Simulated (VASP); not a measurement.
Write the native input for VASP 6.6.1 that does the following.

```
Task                   : single point
Functional             : PBE
Potentials or basis    : VASP PAW PBE potentials, release 64 (Ag)
Cutoff                 : 520 eV
k mesh                 : 18 × 18 × 18
Occupations            : gaussian, width 0.1 eV
Spin                   : no spin polarisation
Dipole correction      : no
Further INCAR settings : ALGO = Fast; EDIFF = 1e-06; NBANDS = 24
```

The structure of Ag lies in POSCAR:

```
Ag
1.0
    1.5151648334      0.8747808244      7.4151986789
   -1.5151648334      0.8747808244      7.4151986789
    0.0000000000     -1.7495616489      7.4151986789
Ag
3
Direct
    0.0000000000      0.0000000000      0.0000000000
    0.7777073670      0.7777073670      0.7777073670
    0.2222926330      0.2222926330      0.2222926330
```

The input as run:

INCAR

```
PREC = Accurate ; ENCUT = 520
EDIFF = 1E-6 ; ISMEAR = 0
SIGMA = 0.1 ; LREAL = F
LASPH = T ; NELM = 100
ALGO = Fast ; ISIF = 2
LWAVE = F ; LCHARG = F
GGA = PE ; NBANDS = 24
```

KPOINTS

```
regular mesh
0
Gamma
  18 18 18
```

Potentials or basis: VASP PAW PBE potentials, release 64 (Ag).

The run is started by

```sh
$ cat potpaw_PBE.64/Ag/POTCAR > POTCAR
$ mpirun -np 1 vasp_std > vasp.out
```

It gave:

```json
{
 "Pressure": "-6.5 GPa",
 "Band gap on the k mesh": "zero (an odd number of electrons rules out a gap without spin polarisation)"
}
```

Caveat: the cell stands under tension.

Run time: 60 min on 1 thread of Intel(R) Xeon(R) Platinum 8259CL CPU @ 2.50GHz (Skylake/Cascade Lake) (shared host), peak memory 0.95 GiB.
